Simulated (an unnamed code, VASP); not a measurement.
## Two plane-wave programs on SnSe2

```
CELL_PARAMETERS angstrom
3.78690 0.00000 0.00000
-1.89345 3.31268 0.00000
0.00000 0.00000 6.22708
ATOMIC_POSITIONS crystal
Sn 0.00000 0.00000 0.00000
Se 0.33318 0.66636 0.25404
Se 0.66682 0.33364 0.74596
```

Change from the starting cell: uniaxial_x strain -1.0%.

Alike in both runs: task single point; functional PBE; k mesh 12 × 12 × 4; occupations fermi-dirac, width 0.02 eV; no spin polarisation.

|  | VASP | unnamed code |
| --- | --- | --- |
| version | VASP 6.6.1 | unnamed code |
| potentials or method | VASP PAW PBE potentials, release 64 (Sn_d, Se) | plane waves, PAW |
| plane-wave cutoff (eV) | 520 | 420 |
| valence electrons in the cell | 26 | 46 |

|  | VASP | unnamed code | unnamed code less VASP |
| --- | --- | --- | --- |
| pressure (GPa) | 3.5 | 3.4 | -0.08 |
| traceless stress, the component that is largest in VASP (GPa) | 0.52 | 0.52 | +0.005 |
| rms of the force components (eV/Å) | 0.130 | 0.123 | -0.0069 |

Atom by atom the forces differ by 0.007 eV/Å (rms over components). With one functional, cell and mesh, what is left measures potentials, basis and numerics. VASP's potentials hold 26 valence electrons a cell and the unnamed code's 46, so a difference there can come from the potentials and not from the codes.

Time and hardware:

|  | VASP | unnamed code |
| --- | --- | --- |
| wall time | not given | 11 s |
| run on | 1 core | 2 threads |
| processor | Intel Xeon 6975P-C (Granite Rapids) | Arm Neoverse V1 |
| launch command | `mpirun -np 1 vasp_std > vasp.out` | `dft run input.yaml --threads 2 --pin off --max-ram 2211MiB --backend cpu --events-out ev --progress --plain --runs-dir out` |

Each time is that of a single run on a host shared with other jobs, which can slow it. A time includes anything else that the run computed. The unnamed code was a development build. These times show the scale of the cost.
